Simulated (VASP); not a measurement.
Pt, 2 atoms in the cell. The structure is hexagonal, space group P6_3/mmc (No. 194). The conventional cell has a = 2.761 Å, b = 2.761 Å, c = 5.032 Å, α = 90.00°, β = 90.00°, γ = 120.00°. Pt (site symmetry -6m2) has 12 Pt at 2.76 to 2.98 Å within 3.6 Å. This isn't the form of Pt at room conditions, which is fcc. This cell differs from its parent crystal: strain +0.000 along x and y, +0.050 along z.

| Quantity | Value |
| --- | --- |
| Program | VASP 6.6.1 |
| Task | single point |
| Functional | r2SCAN |
| Potentials or basis | VASP PAW PBE potentials, release 64 (Pt) |
| Cutoff | 520 eV |
| k mesh | 18 × 18 × 10 |
| Occupations | gaussian, width 0.15 eV |
| Spin | no spin polarisation |
| Dipole correction | no |
| Further INCAR settings | ALGO = Normal; EDIFF = 1e-06; NBANDS = 17 |

Potentials or basis: VASP PAW PBE potentials, release 64 (Pt).

Run with:

```sh
$ cat potpaw_PBE.64/Pt/POTCAR > POTCAR
$ cp INCAR.step1 INCAR
$ mpirun -np 1 vasp_std > vasp.out
$ cp INCAR.step2 INCAR
$ mpirun -np 1 vasp_std > vasp.out
```

Hardware: 1 thread of Oxide Virtual Turin-like Processor, with other jobs on the host.

**Question.** How long does it take, and how much memory?

**Answer.** It took 5.8 min on 1 thread of Oxide Virtual Turin-like Processor, with other jobs on the host, peak memory 0.22 GiB. Counts: k points 222.
